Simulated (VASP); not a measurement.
Runs of VASP 6.6.1 on Te2Mo. The structure is that of space group Fm-3m (No. 225), or close to it. The cells are those of the table. 

```tsv
task	level	cell	cutoff (eV)	gap on the mesh (eV)	pressure (GPa)	relaxed volume (Å³/atom)
single point	PBEsol	a = 4.635 Å, angles 60.0°, 3 atoms	500	none	0.1	-
relaxation of cell and atoms	r2SCAN+rVV10	relaxed from a = 4.635 Å, angles 60.0°, 3 atoms	550	none	0.0	24.08
single point	r2SCAN+rVV10	a = 4.669 Å, angles 60.0°, 3 atoms	550	none	(a)	-
relaxation of cell and atoms	PBEsol	relaxed from a = 5.271 Å, angles 60.0°, 3 atoms	500	none	0.0	23.48
```

Alike in all rows: potentials or basis VASP PAW PBE potentials, release 64 (Mo_sv, Te); no spin polarisation; k mesh 6 × 6 × 6; smearing fermi-dirac 0.03 eV.

Q: Estimate the missing entries.

A: (a) 0.4.

Caveats: the structure was generated, so it needn't be the stable form of Te2Mo; the PAW data sets were made with another functional, which shifts forces and pressure a little; spin-orbit coupling is left out, which moves the levels of the heavy elements; the volume moved by over 15 % at a fixed basis, so the end points are rough (at least some runs).

A k mesh can miss the band edges, and the runs leave out spin-orbit coupling on Mo, Te.

A gap of «none» marks levels without a gap at the run's occupations.

Time and hardware: 4 timed runs behind this (inputs of 3 atoms) needed 23 s to 5.4 min of wall time each, on one MPI rank of Intel Xeon 8481C. Among them: PBEsol single point, 23 s; PBEsol cell relaxation, 1.9 min. Launch command: `mpirun -np 1 vasp_std > vasp.out`. Each time covers all that its run computed. The hosts were shared with other jobs, which can slow a run.
